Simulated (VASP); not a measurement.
Here is a VASP 6.6.1 calculation.

The input INCAR:

```
SYSTEM = TiN
PREC = Accurate ; ENCUT = 600
EDIFF = 1E-6 ; ISMEAR = 0
SIGMA = 0.1 ; LREAL = .FALSE.
LASPH = .TRUE. ; NELM = 120
ALGO = Normal ; ISIF = 2
LWAVE = .FALSE. ; LCHARG = .FALSE.
GGA = PS ; NBANDS = 16
GGA_COMPAT = .FALSE.
```

File KPOINTS:

```
Automatic mesh
0
G
  18 18 18
  0 0 0
```

Contents of POSCAR:

```
TiN
1.0
    0.0000000000      2.1019140068      2.1019140068
    2.1019140068      0.0000000000      2.1019140068
    2.1019140068      2.1019140068      0.0000000000
Ti N
1 1
Direct
    0.0000000000      0.0000000000      0.0000000000
    0.5000000000      0.5000000000      0.5000000000
```

Potentials or basis: VASP PAW PBE potentials, release 64 (Ti_sv, N).

The run is started by

```bash
$ cat potpaw_PBE.64/Ti_sv/POTCAR potpaw_PBE.64/N/POTCAR > POTCAR
$ mpirun -np 1 vasp_std > vasp.out
```

Question: Predict the pressure.

Answer: 0.4 GPa.

Question: Estimate the band gap on the k mesh.

Answer: Zero (an odd number of electrons rules out a gap without spin polarisation).

Caveat: the PAW data sets were made with another functional, which shifts forces and pressure a little; an odd number of electrons without spin polarisation forces a metal; a magnetic or distorted state may lie lower.

Time and hardware: the PBEsol single point behind this (2 atoms in its input) took 45 s of wall time on one MPI rank of Intel Xeon (Emerald Rapids). The host was shared, so the time is rough.
